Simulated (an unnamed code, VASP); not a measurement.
# One calculation of Re, two programs

File INCAR:

```
SYSTEM = Re
ALGO     = Fast           ! electronic algorithm
EDIFF    = 1E-6           ! SCF threshold, eV
ENCUT    = 520            ! plane-wave cutoff, eV
GGA      = PE             ! functional
ISIF     = 2              ! what is computed and relaxed
ISMEAR   = 0              ! smearing method
LASPH    = .True.         ! aspherical terms in the spheres
LCHARG   = .False.        ! write CHGCAR
LREAL    = .False.        ! projectors in reciprocal space
LWAVE    = .False.        ! write WAVECAR
NBANDS   = 14             ! bands
NELM     = 100            ! most SCF steps
PREC     = Accurate       ! precision mode
SIGMA    = 0.15           ! smearing width, eV
```

Contents of KPOINTS:

```
k-points
0
Gamma
  18 18 10
  0 0 0
```

Contents of POSCAR:

```
Re
1.0
    2.6823000000      0.0000000000      0.0000000000
   -1.3411500000      2.3229399406      0.0000000000
    0.0000000000      0.0000000000      4.6636000000
Re
2
Direct
    0.3333333333      0.6666666667      0.2500000000
    0.6666666667      0.3333333333      0.7500000000
```

Input for the unnamed code:

```yaml
crystal:
  lattice:
    - [2.6823, 0.0, 0.0]
    - [-1.34115, 2.3229399406, 0.0]
    - [0.0, 0.0, 4.6636]
  atoms:
    - { symbol: Re, position: [0.3333333333, 0.6666666667, 0.25] }
    - { symbol: Re, position: [0.6666666667, 0.3333333333, 0.75] }
basis:
  ecutwfc: 420
kpoints:
  mp_grid: { grid: [18, 18, 10] }
hamiltonian:
  xc: pbe
  pseudopotentials: { kind: paw }
scf:
  occupations: { method: gaussian, width: 0.15 }
output:
  forces: true
  stress: true
  eigenvalues: true
  write_density: true
  write_potential: true
  elf: true
  volumetric_format: npy
```

Alike in both runs: task single point; functional PBE; k mesh 18 × 18 × 10; occupations gaussian, width 0.15 eV; no spin polarisation.

|  | VASP | unnamed code |
| --- | --- | --- |
| version | VASP 6.6.1 | unnamed code |
| potentials or method | VASP PAW PBE potentials, release 64 (Re) | scalar-relativistic, plane waves, PAW |
| plane-wave cutoff (eV) | 520 | 420 |
| valence electrons in the cell | 14 | 30 |

|  | VASP | unnamed code | unnamed code less VASP |
| --- | --- | --- | --- |
| gap on the k mesh at the Fermi level (eV) | none | none | - |
| pressure (GPa) | 13.0 | 13.3 | +0.33 |
| traceless stress, the component that is largest in VASP (GPa) | -25.35 | -25.59 | -0.236 |

A gap of «none» marks a metal or a gap that the smearing closes. With one functional, cell and mesh, what is left measures potentials, basis and numerics. VASP's potentials hold 14 valence electrons a cell and the unnamed code's 30, so a difference there can come from the potentials and not from the codes.

Neither program's run includes spin-orbit coupling.

Time and hardware:

- unnamed code: 11 s of wall time on 1 thread of an Arm Neoverse N1, started by `dft run input.yaml --threads 1 --pin off --max-ram 2048MiB --backend cpu --events-out ev --progress --plain --runs-dir out`.

Each time is that of a single run on a shared host, so it is rough. A run may also have computed things that aren't shown. The unnamed code was a development build.
